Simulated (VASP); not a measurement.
## C: single point with r2SCAN

Crystal: C.

```
C
1.0
     2.45625    0.00000    0.00000
     0.00000    4.25292    0.00000
     0.00000    0.00000    6.97324
C
8
Direct
  0.50000 0.41664 0.75011
  0.50000 0.91664 0.24989
  0.50000 0.58336 0.24989
  0.50000 0.08336 0.75011
  0.00000 0.91664 0.75011
  0.00000 0.41664 0.24989
  0.00000 0.08336 0.24989
  0.00000 0.58336 0.75011
```

This cell differs from its parent crystal: strain along c alone, the other axes held: -2.0 %, then relaxed in part.

* Program: VASP 6.6.1
* Task: single point
* Functional: r2SCAN
* Potentials or basis: VASP PAW PBE potentials, release 64 (C)
* Cutoff: 520 eV
* k mesh: 14 × 8 × 6
* Occupations: gaussian, width 0.1 eV
* Spin: no spin polarisation

| Item | Value |
| --- | --- |
| Pressure | 0.8 GPa |
| Band gap on the k mesh | zero (bands 16 and 17 overlap by 0.07 eV) |

Stress tensor (GPa, compression positive):
```
1.12 0.00 0.00
0.00 0.84 0.00
0.00 0.00 0.40
```

Levels at points of the mesh, in eV from the Fermi level:
```csv
k point,band 14,band 15,band 16,band 17,band 18,band 19
"(0.00, 0.00, 0.00)",-3.11,-3.01,-1.81,1.21,2.60,4.18
"(0.50, 0.00, 0.00)",-3.42,-2.23,-2.23,2.65,2.65,3.66
"(0.00, 0.50, 0.00)",-5.30,-5.26,-5.26,6.08,6.08,7.64
"(0.50, 0.50, 0.00)",-2.52,-2.52,-2.52,2.03,2.03,2.03
"(0.00, 0.00, 0.50)",-3.12,-2.45,-2.44,1.85,1.85,6.65
"(0.50, 0.00, 0.50)",-2.86,-2.86,-2.86,3.12,3.12,3.12
"(0.00, 0.50, 0.50)",-5.28,-5.28,-5.28,7.81,7.81,7.81
"(0.50, 0.50, 0.50)",-2.45,-2.45,-2.45,1.85,1.85,1.85
```

It took 7.1 min on 1 thread of Intel(R) Xeon(R) 6975P-C (Granite Rapids), with other jobs on the host, peak memory 0.31 GiB.

Caveat: the cell differs from its parent crystal (strain along c alone, the other axes held: -2.0 %, then relaxed in part); the PAW data sets were made with another functional, which shifts forces and pressure a little.
